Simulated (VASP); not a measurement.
A run of VASP 6.6.1 is set up as follows.

POSCAR

```
CuO2
1.0
    0.0000000000      2.4267396455      2.4267396455
    2.4267396455      0.0000000000      2.4267396455
    4.8534792910      4.8534792910      0.0000000000
Cu O
2 4
Direct
    1.0000000000      0.0000000000      0.0000000000
    1.0000000000      0.0000000000      0.5000000000
    0.2500000000      0.2500000000      0.1250000000
    0.7500000000      0.7500000000      0.3750000000
    0.2500000000      0.2500000000      0.6250000000
    0.7500000000      0.7500000000      0.8750000000
```

The input INCAR.step1:

```
SYSTEM = CuO2
  PREC = Accurate
  ENCUT = 520
  ISMEAR = 0
  SIGMA = 0.1
  LREAL = .FALSE.
  LASPH = .TRUE.
  NELM = 150
  ISPIN = 2
  MAGMOM = 1 -1 0 0 0 0
  LMAXMIX = 4
  LDAU = .TRUE.
  LDAUTYPE = 2
  LDAUL = 2 -1
  LDAUU = 4 0
  LDAUJ = 0 0
  NBANDS = 36
  GGA = PE
  ALGO = Normal
  EDIFF = 1E-4
  LWAVE = .TRUE.
  LCHARG = .FALSE.
  KPAR = 4
```

The input INCAR.step2:

```
SYSTEM = CuO2
  PREC = Accurate
  ENCUT = 520
  EDIFF = 1E-7
  ISMEAR = 0
  SIGMA = 0.1
  LREAL = .FALSE.
  LASPH = .TRUE.
  NELM = 150
  ALGO = Normal
  ISIF = 2
  LWAVE = .FALSE.
  LCHARG = .TRUE.
  ISPIN = 2
  MAGMOM = 1 -1 0 0 0 0
  LORBIT = 11
  LMAXMIX = 4
  LDAU = .TRUE.
  LDAUTYPE = 2
  LDAUL = 2 -1
  LDAUU = 4 0
  LDAUJ = 0 0
  LDAUPRINT = 1
  METAGGA = R2SCAN
  LMIXTAU = .TRUE.
  LVHAR = .TRUE.
  NBANDS = 36
  ISTART = 1
  KPAR = 4
```

Contents of KPOINTS:

```
regular mesh
0
G
  14 14 7
  0 0 0
```

Potentials or basis: VASP PAW PBE potentials, release 64 (Cu, O).

The run is started by

```sh
$ cat potpaw_PBE.64/Cu/POTCAR potpaw_PBE.64/O/POTCAR > POTCAR
$ cp INCAR.step1 INCAR
$ mpirun -np 4 vasp_std > vasp.out
$ cp INCAR.step2 INCAR
$ mpirun -np 4 vasp_std > vasp.out
```

Q: Estimate the pressure.

A: -7.2 GPa.

Q: What does it give for the site moments?

A: Cu +0.66, -0.66; O +0.53, -0.53 (each value once) μB.

Q: Predict the band gap on the k mesh.

A: Zero (filled and empty bands overlap).

Q: Estimate the net moment.

A: 0.00 μB per cell.

Stress tensor (GPa, compression positive):
```
-7.15  1.26 -1.26
 1.26 -7.15 -1.26
-1.26 -1.26 -7.15
```

Caveat: the cell stands under tension; the PAW data sets were made with another functional, which shifts forces and pressure a little.

Cost: the r2SCAN+U single point behind this (6 atoms in its input) took 41 min on 4 MPI ranks of virtual AMD Turin. The host was shared with other jobs.
